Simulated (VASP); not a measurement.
Write the native input for VASP 6.6.1 that does the following.

```
Task                   : single point
Functional             : r2SCAN
Potentials or basis    : VASP PAW PBE potentials, release 64 (Si, N)
Cutoff                 : 520 eV
k mesh                 : 6 × 6 × 6
Occupations            : gaussian, width 0.02 eV
Spin                   : no spin polarisation
Dipole correction      : no
Further INCAR settings : ALGO = Normal; EDIFF = 1e-06; NBANDS = 45
```

Si3N4:

```xyz
14
Lattice="-3.2212 3.2212 3.2212 3.2212 -3.2212 3.2212 3.2212 3.2212 -3.2212" Properties=species:S:1:pos:R:3 pbc="T T T"
Si    1.6106    2.4159    0.0000
Si    0.0000    1.6106    2.4159
Si    0.0000    4.8318    0.8053
Si    2.4159    0.0000    1.6106
Si    0.8053    0.0000    4.8318
Si    4.8318    0.8053    0.0000
N    -1.4095    1.8117    1.4095
N    -0.2011    0.2011    3.4223
N     3.0201    3.0201    3.0201
N     3.4223   -0.2011    0.2011
N     1.4095    1.4095    1.4095
N     1.8117    1.4095   -1.4095
N     0.2011    3.4223   -0.2011
N     1.4095   -1.4095    1.8117
```

One way to write it, as run:

POSCAR

```
Si3N4
1.0
   -3.2212030856      3.2212030856      3.2212030856
    3.2212030856     -3.2212030856      3.2212030856
    3.2212030856      3.2212030856     -3.2212030856
Si N
6 8
Direct
    0.3750000000      0.2500000000      0.6250000000
    0.6250000000      0.3750000000      0.2500000000
    0.8750000000      0.1250000000      0.7500000000
    0.2500000000      0.6250000000      0.3750000000
    0.7500000000      0.8750000000      0.1250000000
    0.1250000000      0.7500000000      0.8750000000
    0.5000000000      0.0000000000      0.0624314706
    0.5624314706      0.5000000000      0.0000000000
    0.9375685294      0.9375685294      0.9375685294
    0.0000000000      0.5624314706      0.5000000000
    0.4375685294      0.4375685294      0.4375685294
    0.0000000000      0.0624314706      0.5000000000
    0.5000000000      0.0000000000      0.5624314706
    0.0624314706      0.5000000000      0.0000000000
```

INCAR.step1

```
PREC     = Accurate       # precision mode
ENCUT    = 520            # plane-wave cutoff, eV
ISMEAR   = 0              # smearing method
SIGMA    = 0.02           # smearing width, eV
LREAL    = F              # projectors in reciprocal space
LASPH    = T              # aspherical terms in the spheres
NELM     = 100            # most SCF steps
NBANDS   = 45             # bands
GGA      = PE             # functional
ALGO     = Normal         # electronic algorithm
EDIFF    = 1E-4           # SCF threshold, eV
LWAVE    = T              # write WAVECAR
LCHARG   = F              # write CHGCAR
```

INCAR.step2

```
PREC     = Accurate       # precision mode
ENCUT    = 520            # plane-wave cutoff, eV
EDIFF    = 1E-6           # SCF threshold, eV
ISMEAR   = 0              # smearing method
SIGMA    = 0.02           # smearing width, eV
LREAL    = F              # projectors in reciprocal space
LASPH    = T              # aspherical terms in the spheres
NELM     = 100            # most SCF steps
ALGO     = Normal         # electronic algorithm
ISIF     = 2              # what is computed and relaxed
LWAVE    = F              # write WAVECAR
LCHARG   = F              # write CHGCAR
METAGGA  = R2SCAN         # meta-GGA
LMIXTAU  = T            
NBANDS   = 45             # bands
ISTART   = 1
```

KPOINTS

```
regular mesh
0
Gamma
  6 6 6
```

Potentials or basis: VASP PAW PBE potentials, release 64 (Si, N).

The run is started by

```bash
$ cat potpaw_PBE.64/Si/POTCAR potpaw_PBE.64/N/POTCAR > POTCAR
$ cp INCAR.step1 INCAR
$ mpirun -np 1 vasp_std > vasp.out
$ cp INCAR.step2 INCAR
$ mpirun -np 1 vasp_std > vasp.out
```

Results of the run:

The pressure is -0.1 GPa. The largest force is 0.004 eV/Å and the band gap on the k mesh is 4.75 eV (least direct gap 4.93 eV).

Caveat: the PAW data sets were made with another functional, which shifts forces and pressure a little.

It took 3.3 min on 1 thread of Intel(R) Xeon(R) 6975P-C (Granite Rapids), on a shared host, peak memory 0.3 GiB.
